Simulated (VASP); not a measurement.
# Si30Sb (a cell with a defect) in VASP: a series of runs, part 2 of 2

VASP 6.6.1. Earlier steps stand in the parts before.

### Step 3. Single point, r2SCAN

Contents of POSCAR:

```
Si30Sb
1.0
   -5.4697269700      5.4697269700      5.4697269700
    5.4697269700     -5.4697269700      5.4697269700
    5.4697269700      5.4697269700     -5.4697269700
Si Sb
30 1
Direct
   -0.0036711200     -0.0059842400      0.2450601700
    0.0038206200      0.2536301300      0.0037474100
   -0.0082540900      0.5010069300      0.7504383400
    0.0010942700      0.7511409300      0.5015314100
    0.2468130900     -0.0024000100     -0.0002255400
    0.2524962800      0.2519638700      0.7578195000
    0.2512047300      0.7483574200      0.2510853000
    0.5033064300      0.0079630000      0.7520253800
    0.4894665000      0.2597126900      0.4853742200
    0.5150097800      0.5009148700      0.2751792600
    0.5015141300      0.7499806600      0.0068404000
    0.7501795900      0.0043687100      0.5031420800
    0.7508714300      0.2508154600      0.2513898000
    0.7474032100      0.5009525700     -0.0047683500
    0.7307335200      0.7423209800      0.7266106400
    0.0001382000      0.0021460400      0.5018043300
   -0.0033472300      0.2439136500      0.2465900100
   -0.0010184900      0.5009829000      0.0021360200
   -0.0086136400      0.7511064800      0.7483564900
    0.2496850600     -0.0040360000      0.2495431700
    0.2590759300      0.2560728200      0.0150022400
    0.2449573200      0.5009823200      0.7651376400
    0.2537862500      0.7580847500      0.5036506000
    0.4989661800     -0.0002186000      0.0006086600
    0.4985925000      0.2547246400      0.7413259700
    0.5040098400      0.7458457200      0.2599074100
    0.7547306300      0.0060692300      0.7545777700
    0.7412920700      0.2508781400      0.4982926700
    0.7523902200      0.5009809200      0.2482323300
    0.7448233600      0.7471813300     -0.0124448000
    0.3009135900      0.5010036800      0.5144329000
```

Contents of INCAR.step1:

```
ALGO = Normal ; EDIFF = 1E-5
ENCUT = 440 ; GGA = PE
GGA_COMPAT = F ; ISMEAR = -1
LASPH = T ; LCHARG = F
LREAL = Auto ; LWAVE = T
NBANDS = 84 ; NELECT = 126.0
NELM = 120 ; PREC = Accurate
SIGMA = 0.01
```

Contents of INCAR.step2:

```
ALGO = Normal ; EDIFF = 1E-6
ENCUT = 440 ; GGA_COMPAT = F
ISIF = 2 ; ISMEAR = -1
ISTART = 1 ; LASPH = T
LCHARG = F ; LMIXTAU = T
LREAL = Auto ; LWAVE = F
METAGGA = R2SCAN ; NBANDS = 84
NELECT = 126.0 ; NELM = 120
PREC = Accurate ; SIGMA = 0.01
```

Contents of KPOINTS:

```
Automatic mesh
0
Gamma
  1 1 1
  0.25 0.25 0.25
```

Potentials or basis: VASP PAW PBE potentials, release 64 (Si, Sb).

Launch:

```sh
$ cat potpaw_PBE.64/Si/POTCAR potpaw_PBE.64/Sb/POTCAR > POTCAR
$ cp INCAR.step1 INCAR
$ mpirun -np 1 vasp_std > vasp.out
$ cp INCAR.step2 INCAR
$ mpirun -np 1 vasp_std > vasp.out
```

OUTCAR:

```text
EDIFF = 1E-6
   ENCUT = 440
   ISIF = 2
   ISMEAR = -1
   ISTART = 1
   LASPH = T
   LREAL = Auto
   METAGGA = R2SCAN
   NELECT = 126.0
   NELM = 120
   PREC = Accurate

 ion  position               nearest neighbor table
   1  0.996  0.994  0.245-  17 2.36  20 2.38  30 2.39  16 2.40
   2  0.004  0.254  0.004-  17 2.36  27 2.36  18 2.36  21 2.38
   3  0.992  0.501  0.750-  22 2.36  18 2.36  28 2.38  19 2.38
   4  0.001  0.751  0.502-  23 2.37  19 2.37  29 2.38  16 2.38
   5  0.247  0.998  1.000-  20 2.36  21 2.37  24 2.38  19 2.38
   6  0.252  0.252  0.758-  22 2.36  25 2.38  16 2.39  21 2.40
[... 335 lines left out ...]
  Total        6.2416032     -4.2631288      6.2374959     -1.8452658      1.8399258      1.4774134
  in kB       15.2774123    -10.4347513     15.2673589     -4.5166098      4.5035393      3.6162270
  external PRESSURE =       6.7033400 kB  Pullay stress =       0.0000000 kB

 VOLUME and BASIS-vectors are now :
 -----------------------------------------------------------------------------
  energy-cutoff  :      440.00
  volume of cell :      654.57
      direct lattice vectors                 reciprocal lattice vectors
    -5.469726970  5.469726970  5.469726970     0.000000000  0.091412241  0.091412241
     5.469726970 -5.469726970  5.469726970     0.091412241  0.000000000  0.091412241
     5.469726970  5.469726970 -5.469726970     0.091412241  0.091412241  0.000000000

 POSITION                                       TOTAL-FORCE (eV/Angst)
 -----------------------------------------------------------------------------------
      1.32776      1.35306      9.54623         0.003894     -0.000046      0.019564
      1.38689     -1.34589      1.38769         0.002263     -0.004247     -0.006480
      1.42048      6.78890      4.06026        -0.011767      0.014681      0.010138
      6.84579     -1.35931      1.37128        -0.010009      0.002157     -0.003524
      9.57509      1.36189      1.33811         0.002861     -0.000675     -0.004530
      4.14215      4.14798     -1.38581         0.008383     -0.009784      0.007667
[... 23 lines left out ...]
      5.41455      5.38876      2.75920         0.001166      0.005059     -0.027499
      3.90825      1.71937      1.57246         0.146540     -0.071183     -0.148889
 -----------------------------------------------------------------------------------
    total drift:                                0.000280     -0.002841      0.001257

  FREE ENERGIE OF THE ION-ELECTRON SYSTEM (eV)
  ---------------------------------------------------
  free  energy   TOTEN  =      -277.0141438363 eV

  energy  without entropy=     -277.0141246255  energy(sigma->0) =     -277.01413423
```

OSZICAR.step1:

```text
N       E                     dE             d eps       ncg     rms          rms(c)
DAV:   1     0.314201983594E+03    0.31420E+03   -0.42996E+04   168   0.108E+03
DAV:   2    -0.125994494289E+03   -0.44020E+03   -0.41620E+03   196   0.170E+02
DAV:   3    -0.157575497212E+03   -0.31581E+02   -0.30629E+02   208   0.410E+01
DAV:   4    -0.158329837137E+03   -0.75434E+00   -0.75067E+00   200   0.770E+00
DAV:   5    -0.158345054014E+03   -0.15217E-01   -0.15200E-01   200   0.113E+00    0.184E+01
DAV:   6    -0.156008847451E+03    0.23362E+01   -0.19153E+00   200   0.330E+00    0.113E+01
DAV:   7    -0.155203372908E+03    0.80547E+00   -0.27361E+00   192   0.386E+00    0.126E+00
DAV:   8    -0.155216481005E+03   -0.13108E-01   -0.26257E-01   192   0.136E+00    0.103E+00
DAV:   9    -0.155219875238E+03   -0.33942E-02   -0.27215E-02   200   0.386E-01    0.650E-01
DAV:  10    -0.155225007664E+03   -0.51324E-02   -0.12022E-02   184   0.224E-01    0.230E-01
DAV:  11    -0.155225679637E+03   -0.67197E-03   -0.98927E-03   200   0.122E-01    0.138E-01
DAV:  12    -0.155226269503E+03   -0.58987E-03   -0.25474E-03   184   0.991E-02    0.794E-02
DAV:  13    -0.155226391682E+03   -0.12218E-03   -0.25085E-04   192   0.419E-02    0.504E-02
DAV:  14    -0.155226458757E+03   -0.67075E-04   -0.11979E-04   176   0.286E-02    0.136E-02
DAV:  15    -0.155226459884E+03   -0.11277E-05   -0.16369E-05   104   0.862E-03
   1 F= -.15522646E+03 E0= -.15522627E+03  d E =-.369843E-03
```

It took 7.7 min on 1 thread of Intel Xeon (Emerald Rapids), shared host; peak memory 0.77 GiB.

What came out:

```yaml
Free_energy: -277.0141 eV
Largest_force: 0.221 eV/Å
```

Forces in eV/Å, atoms in the order of the input:
```
Si   0.004  0.000  0.020
Si   0.002 -0.004 -0.006
Si  -0.012  0.015  0.010
Si  -0.010  0.002 -0.004
Si   0.003 -0.001 -0.005
Si   0.008 -0.010  0.008
Si   0.006 -0.004 -0.001
Si  -0.021  0.002 -0.006
Si  -0.113  0.056 -0.098
Si  -0.106 -0.019  0.112
Si  -0.010 -0.009 -0.010
Si   0.002  0.001 -0.002
Si   0.000  0.002  0.010
Si   0.001  0.021  0.000
Si   0.099  0.058  0.112
Si   0.003 -0.002 -0.013
Si  -0.010 -0.001 -0.004
Si   0.004 -0.009 -0.002
Si  -0.022  0.002  0.006
Si   0.012 -0.003  0.019
Si  -0.020  0.001 -0.020
Si  -0.028 -0.009  0.029
Si   0.005 -0.003  0.009
Si   0.019 -0.003 -0.001
Si   0.029  0.005 -0.003
Si   0.020 -0.003  0.017
Si  -0.019 -0.004 -0.012
Si  -0.006 -0.001  0.022
Si   0.011 -0.014 -0.012
Si   0.001  0.005 -0.027
Sb   0.147 -0.071 -0.149
```

Levels at points of the mesh, in eV from the Fermi level:
| k point | band 60 | band 61 | band 62 | band 63 | band 64 | band 65 | band 66 | band 67 |
| --- | --- | --- | --- | --- | --- | --- | --- | --- |
| (0.25, 0.25, 0.25) | -1.33 | -1.29 | -0.42 | -0.10 | 0.10 | 1.01 | 1.11 | 1.14 |

Caveat: the k points lie up to 0.81 Å⁻¹ apart, too coarse for converged energies, forces and pressures; the cell carries a net charge on a neutralising background, which shifts energy and pressure; the cell is charged against a uniform background, so pressure and absolute levels hang on convention; the PAW data sets were made with another functional, which shifts forces and pressure a little; spin-orbit coupling is left out, which moves the levels of the heavy elements.

### Step 4. Single point, LDA

Contents of INCAR:

```
  PREC = Accurate
  ENCUT = 400
  EDIFF = 1E-6
  ISMEAR = -1
  SIGMA = 0.01
  LREAL = Auto
  LASPH = T
  NELM = 120
  ALGO = Normal
  ISIF = 2
  LWAVE = F
  LCHARG = T
  LELF = T
  LVHAR = T
  NBANDS = 84
  NELECT = 126.0
  GGA_COMPAT = F
```

KPOINTS is that of step 3.

Contents of POSCAR:

```
Si30Sb
1.0
   -5.4697269700      5.4697269700      5.4697269700
    5.4697269700     -5.4697269700      5.4697269700
    5.4697269700      5.4697269700     -5.4697269700
Si Sb
30 1
Direct
   -0.0074731400     -0.0035975200      0.2471041800
    0.0020988000      0.2548629100      0.0137634200
   -0.0051999000      0.5012770900      0.7535275700
    0.0058423900      0.7513956800      0.5032696700
    0.2481884400      0.0023655900      0.0010646400
    0.2432638800      0.2560088300      0.7418804500
    0.2484692900      0.7475525300      0.2601243200
    0.4973822400      0.0061180600      0.7519677300
    0.4935955500      0.2443645600      0.4980569800
    0.5020397400      0.5012417900      0.2368670900
    0.4884948200      0.7465106100     -0.0128507600
    0.7470682900      0.0001470000      0.4999366100
    0.7557100200      0.2511332300      0.2531376900
    0.7481007500      0.5012618300     -0.0003222100
    0.7505319900      0.7582071700      0.7550453400
   -0.0030953000     -0.0021433100      0.4983987200
    0.0163247100      0.2600076300      0.2746448400
   -0.0004544500      0.5012194700      0.0063843400
   -0.0036561300      0.7514124000      0.7502096000
    0.2439269100     -0.0055351500      0.2496946400
    0.2456505300      0.2521618900     -0.0050128000
    0.2326542200      0.5012950000      0.7278381100
    0.2575666200      0.7424921800      0.5159400200
    0.5003210100      0.0046752500      0.0018219700
    0.4961439600      0.2538496500      0.7505709200
    0.4947646600      0.7503465500      0.2440951200
    0.7506890100      0.0080163900      0.7564321900
    0.7462170900      0.2511260600      0.5000695500
    0.7552049500      0.5012580000      0.2513345000
    0.7435533600      0.7486867600     -0.0019726800
    0.4457853200      0.5013050200      0.4875557300
```

Potentials or basis: VASP PAW LDA potentials, release 64 (Si, Sb).

Launch:

```sh
$ cat potpaw_LDA.64/Si/POTCAR potpaw_LDA.64/Sb/POTCAR > POTCAR
$ mpirun -np 1 vasp_std > vasp.out
```

Wall time 1.7 min (1 thread of Intel Xeon 8481C, shared host); peak memory 0.38 GiB.

The run converged. Its results:

```
Free energy   : -171.5858 eV
Largest force : 0.086 eV/Å
```

Forces on the atoms (eV/Å):
```
Si   0.000  0.006 -0.004
Si  -0.007 -0.011  0.014
Si  -0.008 -0.007  0.007
Si   0.008 -0.005 -0.008
Si  -0.005 -0.004  0.000
Si  -0.012  0.002 -0.004
Si  -0.010 -0.010  0.007
Si   0.004  0.005  0.000
Si  -0.001  0.007 -0.028
Si   0.002 -0.023  0.000
Si   0.004  0.002  0.016
Si   0.000 -0.004  0.006
Si   0.006 -0.004 -0.008
Si   0.000  0.004 -0.001
Si   0.025  0.004  0.002
Si   0.004 -0.004  0.010
Si  -0.046 -0.049 -0.042
Si   0.007  0.008 -0.006
Si   0.000  0.004  0.006
Si   0.008  0.000  0.009
Si   0.015  0.012 -0.006
Si   0.040  0.063 -0.043
Si   0.041 -0.048  0.049
Si  -0.010 -0.004 -0.005
Si  -0.003 -0.001  0.005
Si   0.005  0.011 -0.017
Si  -0.007  0.001 -0.009
Si  -0.006  0.003  0.000
Si  -0.007 -0.010  0.007
Si  -0.006 -0.002  0.003
Sb  -0.042  0.054  0.037
```

Levels at points of the mesh, in eV from the Fermi level:
| k point | band 61 | band 62 | band 63 | band 64 | band 65 | band 66 |
| --- | --- | --- | --- | --- | --- | --- |
| (0.25, 0.25, 0.25) | -1.13 | -0.37 | -0.05 | 0.05 | 0.81 | 0.89 |

Caveat: the k points lie up to 0.81 Å⁻¹ apart, too coarse for converged energies, forces and pressures; the cell carries a net charge on a neutralising background, which shifts energy and pressure; the cell is charged against a uniform background, so pressure and absolute levels hang on convention; spin-orbit coupling is left out, which moves the levels of the heavy elements.
